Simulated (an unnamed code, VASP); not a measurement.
**ScAl3N4 in VASP and in the unnamed code**

File INCAR:

```
  ALGO = Normal
  EDIFF = 1E-7
  EDIFFG = -0.08
  ENCUT = 600
  GGA = PE
  GGA_COMPAT = F
  IBRION = 2
  ISIF = 3
  ISMEAR = 0
  LASPH = T
  LCHARG = F
  LREAL = F
  LWAVE = F
  NELM = 120
  NELMIN = 4
  NSW = 36
  PREC = Accurate
  SIGMA = 0.15
```

KPOINTS

```
k-points
0
Gamma
  3 3 3
```

Contents of POSCAR:

```
ScAl3N4
1.0
   -3.0185539800      3.0185539800      3.0185539800
    3.0185539800     -3.0185539800      3.0185539800
    3.0185539800      3.0185539800     -3.0185539800
Sc Al N
1 3 4
Direct
    0.0000000000      0.0000000000      0.0000000000
    0.0000000000      0.5000000000      0.5000000000
    0.5000000000      0.0000000000      0.5000000000
    0.5000000000      0.5000000000      0.0000000000
    0.3778080700      0.3778080700      0.3778080700
    0.0000000000      0.0000000000      0.6221919300
    0.0000000000      0.6221919300      0.0000000000
    0.6221919300      0.0000000000      0.0000000000
```

Input for the unnamed code:

```yaml
crystal:
  lattice:
    - [-3.01855398, 3.01855398, 3.01855398]
    - [3.01855398, -3.01855398, 3.01855398]
    - [3.01855398, 3.01855398, -3.01855398]
  atoms:
    - { symbol: Sc, position: [0.0, 0.0, 0.0] }
    - { symbol: Al, position: [0.0, 0.5, 0.5] }
    - { symbol: Al, position: [0.5, 0.0, 0.5] }
    - { symbol: Al, position: [0.5, 0.5, 0.0] }
    - { symbol: "N", position: [0.37780807, 0.37780807, 0.37780807] }
    - { symbol: "N", position: [0.0, 0.0, 0.62219193] }
    - { symbol: "N", position: [0.0, 0.62219193, 0.0] }
    - { symbol: "N", position: [0.62219193, 0.0, 0.0] }
basis:
  ecutwfc: 420
kpoints:
  mp_grid: { grid: [3, 3, 3] }
hamiltonian:
  xc: pbe
scf:
  occupations: { method: gaussian, width: 0.15 }
  lower_state_search: "off"
output:
  forces: true
  stress: true
  eigenvalues: true
relax:
  adjacent_minimum: "off"
  f_tol: 0.08
  max_steps: 16
  cell: { stress_tol: 0.8 }
```

Alike in both runs: task relaxation of cell and atoms; functional PBE; k mesh 3 × 3 × 3; occupations gaussian, width 0.15 eV; no spin polarisation.

|  | VASP | unnamed code |
| --- | --- | --- |
| version | VASP 6.6.1 | unnamed code |
| potentials or method | VASP PAW PBE potentials, release 64 (Sc_sv, Al, N) | scalar-relativistic, plane waves, PAW |
| plane-wave cutoff (eV) | 600 | 420 |
| valence electrons in the cell | 40 | 40 |

VASP gave:

- gap on the k mesh at the Fermi level, each at its own relaxed structure (eV): 1.37
- relaxed volume (Å³/atom): 9.86
- relaxed length of the cell vector where the two differ most in proportion (Å): 4.680

Problem. Which values does the unnamed code return?

Solution. gap on the k mesh at the Fermi level, each at its own relaxed structure (eV): 1.36; relaxed volume (Å³/atom): 9.89; relaxed length of the cell vector where the two differ most in proportion (Å): 4.684.

The k mesh is coarse, so the values compare programs but aren't converged. Noted on VASP's run: the volume moved by over 15 %.

Time and hardware:

|  | VASP | unnamed code |
| --- | --- | --- |
| wall time | not given | 5.5 s |
| run on | 1 core | 1 thread |
| processor | Intel Xeon 8481C | Intel Xeon 6975P-C (Granite Rapids) |
| launch command | `mpirun -np 1 vasp_std > vasp.out` | `dft run input.yaml --threads 1 --pin off --max-ram 2560MiB --backend cpu --events-out ev --progress --plain --runs-dir out` |

Each time is that of a single run on a shared host, so it is rough. The unnamed code's time covers its whole relaxation, of 6 steps. The unnamed code was a development build. These times show the scale of the cost.
